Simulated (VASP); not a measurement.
Mg3Sb2: single point with PBEsol

Crystal: Mg3Sb2.

```
Mg Sb
1.0
     4.55153    0.00000    0.00000
    -2.27577    3.94174    0.00000
     0.00000    0.00000    7.18514
Mg Sb
3 2
Direct
  0.33333 0.66667 0.63247
  0.66667 0.33333 0.36753
  0.00000 0.00000 0.00000
  0.33333 0.66667 0.22421
  0.66667 0.33333 0.77579
```

| Property | Result |
| --- | --- |
| Program | VASP 6.6.1 |
| Task | single point |
| Functional | PBEsol |
| Potentials or basis | VASP PAW PBE potentials, release 64 (Mg, Sb) |
| Cutoff | 600 eV |
| k mesh | 12 × 12 × 6 |
| Occupations | gaussian, width 0.01 eV |
| Spin | no spin polarisation |

The pressure is 0.1 GPa. The largest force is 0.019 eV/Å and the band gap on the k mesh is 0.09 eV (least direct gap 1.10 eV).

Forces in eV/Å, atoms in the order of the input:
```
Mg   0.000  0.000 -0.002
Mg   0.000  0.000  0.002
Mg   0.000  0.000  0.000
Sb   0.000  0.000 -0.019
Sb   0.000  0.000  0.019
```

Levels at points of the mesh, in eV from the valence-band top:
```csv
k point,band 4,band 5,band 6,band 7,band 8,band 9,band 10,band 11,band 12,band 13
"(0.00, 0.00, 0.00)",-1.16,-1.16,-0.43,-0.43,0.00,1.10,1.17,3.00,3.00,3.79
"(0.50, 0.00, 0.00)",-3.86,-3.35,-2.39,-2.28,-0.93,0.31,1.92,2.09,2.75,5.00
"(0.00, 0.00, 0.50)",-3.10,-0.82,-0.82,-0.80,-0.80,1.69,1.85,2.65,2.65,3.49
"(0.50, 0.00, 0.50)",-4.70,-1.95,-1.72,-1.68,-1.59,0.46,1.21,1.70,2.09,4.53
```

Run time: 3.9 min on 1 thread of Oxide Virtual Turin-like Processor, on a shared host, peak memory 0.41 GiB.

Caveat: semilocal functionals underestimate gaps, and a narrow one can read as zero; the PAW data sets were made with another functional, which shifts forces and pressure a little; spin-orbit coupling is left out, which moves the levels of the heavy elements. A k mesh can miss the band edges.
